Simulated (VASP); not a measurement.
Write the native input for VASP 6.6.1 that does the following.

```yaml
Task: single point
Functional: PBEsol
Potentials_or_basis: VASP PAW PBE potentials, release 64 (Ta_pv, N)
Cutoff: 520 eV
k_mesh: 18 × 18 × 8
Occupations: gaussian, width 0.15 eV
Spin: no spin polarisation
Dipole_correction: no
Further_INCAR_settings: ALGO = Normal; EDIFF = 1e-07; NBANDS = 27
```

The structure of Ta3N lies in POSCAR:

```
Ta3N
1.0
    3.0005045962      0.0000000000      0.0000000000
   -1.5002522981      2.5985132045      0.0000000000
    0.0000000000      0.0000000000      7.4499250813
Ta N
3 1
Direct
    0.0000000000      0.0000000000      0.5000000000
    0.3333333333      0.6666666667      0.1725859860
    0.6666666667      0.3333333333      0.8274140140
    0.0000000000      0.0000000000      0.0000000000
```

One way to write it, as run:

INCAR

```
SYSTEM = Ta3N
PREC = Accurate
ENCUT = 520
EDIFF = 1E-7
ISMEAR = 0
SIGMA = 0.15
LREAL = .False.
LASPH = .True.
NELM = 60
ALGO = Normal
ISIF = 2
LWAVE = .False.
LCHARG = .False.
GGA = PS
NBANDS = 27
```

KPOINTS

```
Automatic mesh
0
Gamma
  18 18 8
  0 0 0
```

Potentials or basis: VASP PAW PBE potentials, release 64 (Ta_pv, N).

Run with:

```sh
$ cat potpaw_PBE.64/Ta_pv/POTCAR potpaw_PBE.64/N/POTCAR > POTCAR
$ mpirun -np 1 vasp_std > vasp.out
```

Results of the run:

```
Pressure               : 0.4 GPa
Largest force          : 0.061 eV/Å
Band gap on the k mesh : zero (bands 19 and 20 overlap by 0.91 eV)
```

Caveat: the PAW data sets were made with another functional, which shifts forces and pressure a little; spin-orbit coupling is left out, which moves the levels of the heavy elements.

Run time: 2.8 min on 1 thread of Intel(R) Xeon(R) 6975P-C (Granite Rapids) (shared host), peak memory 0.45 GiB.
